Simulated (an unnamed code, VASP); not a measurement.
## CdH2: VASP beside the unnamed code

INCAR

```
PREC = Accurate ; ENCUT = 600
EDIFF = 1E-6 ; ISMEAR = 0
SIGMA = 0.1 ; LREAL = F
LASPH = T ; NELM = 100
ALGO = Normal ; ISIF = 3
LWAVE = F ; LCHARG = F
GGA = PE ; IBRION = 2
NSW = 90 ; EDIFFG = -0.0325
```

File KPOINTS:

```
regular mesh
0
Gamma
  6 6 6
```

File POSCAR:

```
CdH2
1.0
    1.6674371814      0.9626953055      2.3955649839
   -1.6674371814      0.9626953055      2.3955649839
    0.0000000000     -1.9253906110      2.3955649839
Cd H
1 2
Direct
    0.0000000000      0.0000000000      0.0000000000
    0.2500000000      0.2500000000      0.2500000000
    0.7500000000      0.7500000000      0.7500000000
```

Input for the unnamed code:

```yaml
crystal:
  lattice:
    - [1.6674371814, 0.9626953055, 2.3955649839]
    - [-1.6674371814, 0.9626953055, 2.3955649839]
    - [0.0, -1.925390611, 2.3955649839]
  atoms:
    - { symbol: Cd, position: [0.0, 0.0, 0.0] }
    - { symbol: H, position: [0.25, 0.25, 0.25] }
    - { symbol: H, position: [0.75, 0.75, 0.75] }
basis:
  ecutwfc: 420
kpoints:
  mp_grid: { grid: [6, 6, 6] }
hamiltonian:
  xc: pbe
scf:
  occupations: { method: gaussian, width: 0.1 }
output:
  forces: true
  stress: true
  eigenvalues: true
relax:
  adjacent_minimum: "off"
  f_tol: 0.0325
  max_steps: 70
  cell: { stress_tol: 0.24 }
```

Alike in both runs: task relaxation of cell and atoms; functional PBE; k mesh 6 × 6 × 6; occupations gaussian, width 0.1 eV; no spin polarisation.

```csv
,VASP,unnamed code
version,VASP 6.6.1,unnamed code
potentials or method,"VASP PAW PBE potentials, release 64 (Cd, H)","scalar-relativistic, plane waves, PAW"
plane-wave cutoff (eV),600,420
valence electrons in the cell,14,22
```

|  | VASP | unnamed code | unnamed code less VASP |
| --- | --- | --- | --- |
| gap on the k mesh at the Fermi level, each at its own relaxed structure (eV) | 1.63 | 2.05 | +0.419 |
| relaxed volume (Å³/atom) | 13.85 | 15.11 | +1.255 |
| relaxed length of the cell vector where the two differ most in proportion (Å) | 3.468 | 3.566 | +0.0980 |

VASP's potentials hold 14 valence electrons a cell and the unnamed code's 22, so a difference there can come from the potentials and not from the codes.

Noted on VASP's run: the volume moved by over 15 %.

Time and hardware:

|  | VASP | unnamed code |
| --- | --- | --- |
| wall time | not given | 10 s |
| run on | 1 core | 2 threads |
| processor | Intel Xeon 6975P-C (Granite Rapids) | Arm Neoverse V2 |
| launch command | `mpirun -np 1 vasp_std > vasp.out` | `dft run input.yaml --threads 2 --pin off --max-ram 5120MiB --backend cpu --events-out ev --progress --plain --runs-dir out` |

Each run was timed once on a shared host, so it is rough. The unnamed code's time covers its whole relaxation, of 22 steps. The unnamed code was a development build.
